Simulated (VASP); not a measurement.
A run of VASP 6.6.1 is set up as follows.

Contents of INCAR:

```
SYSTEM = Au3C
  PREC = Accurate
  ENCUT = 520
  EDIFF = 1E-6
  ISMEAR = 0
  SIGMA = 0.1
  LREAL = .False.
  LASPH = .True.
  NELM = 100
  ALGO = Normal
  ISIF = 2
  LWAVE = .False.
  LCHARG = .False.
  LDIPOL = .True.
  IDIPOL = 3
  DIPOL = 0.5 0.5 0.357
  GGA = PS
  IBRION = 2
  NSW = 50
  EDIFFG = -0.025
```

Contents of KPOINTS:

```
regular mesh
0
Gamma
  9 9 1
  0 0 0
```

File POSCAR:

```
Au3C
1.0
    2.8877312819      0.0000000000      0.0000000000
    0.0000000000      2.8877312819      0.0000000000
    0.0000000000      0.0000000000     19.5329374166
Au C
3 1
Selective dynamics
Direct
    0.5000000000      0.5000000000      0.2047823077  F F F
    0.0000000000      0.0000000000      0.3080165616  F F F
    0.5000000000      0.5000000000      0.4112508654  T T T
    0.5000000000      0.8333333333      0.5020415647  F F T
```

Potentials or basis: VASP PAW PBE potentials, release 64 (Au, C).

Launch:

```console
$ cat potpaw_PBE.64/Au/POTCAR potpaw_PBE.64/C/POTCAR > POTCAR
$ mpirun -np 1 vasp_std > vasp.out
```

Q: Predict the energy gained by relaxing.

A: 137.0 meV/atom.

Q: Estimate the band gap on the k mesh.

A: Zero (an odd number of electrons rules out a gap without spin polarisation).

The path:
| step | energy change (eV) | largest force on free atoms (eV/Å) | pressure (GPa) |
| --- | --- | --- | --- |
| 1 | 0.0000 | 1.5664 | -2.37 |
| 2 | -0.1167 | 1.0360 | -1.54 |
| 3 | -0.1187 | 1.1802 | -1.38 |
| 4 | -0.1917 | 1.2516 | -1.46 |
| 5 | -0.4257 | 1.0757 | -1.52 |
| 6 | -0.1666 | 4.0478 | 1.65 |
| 7 | -0.5003 | 0.7795 | -1.38 |
| 8 | -0.5180 | 0.8551 | -0.43 |
| 9 | -0.5420 | 0.3564 | -1.06 |
| 10 | -0.5442 | 0.3144 | -0.92 |
| 11 | -0.5440 | 0.3147 | -0.98 |
| 12 | -0.5404 | 0.3879 | -1.43 |
| 13 | -0.5460 | 0.1228 | -1.16 |
| 14 | -0.5473 | 0.0458 | -1.07 |
| 15 | -0.5474 | 0.0364 | -1.04 |
| 16 | -0.5476 | 0.0294 | -1.00 |
| 17 | -0.5479 | 0.0089 | -0.91 |

Caveat: the PAW data sets were made with another functional, which shifts forces and pressure a little; spin-orbit coupling is left out, which moves the levels of the heavy elements.

The PBEsol relaxation behind this (4 atoms in its input) needed 22 min (wall time) on one MPI rank of Intel Xeon 8481C. The host was shared with other jobs.
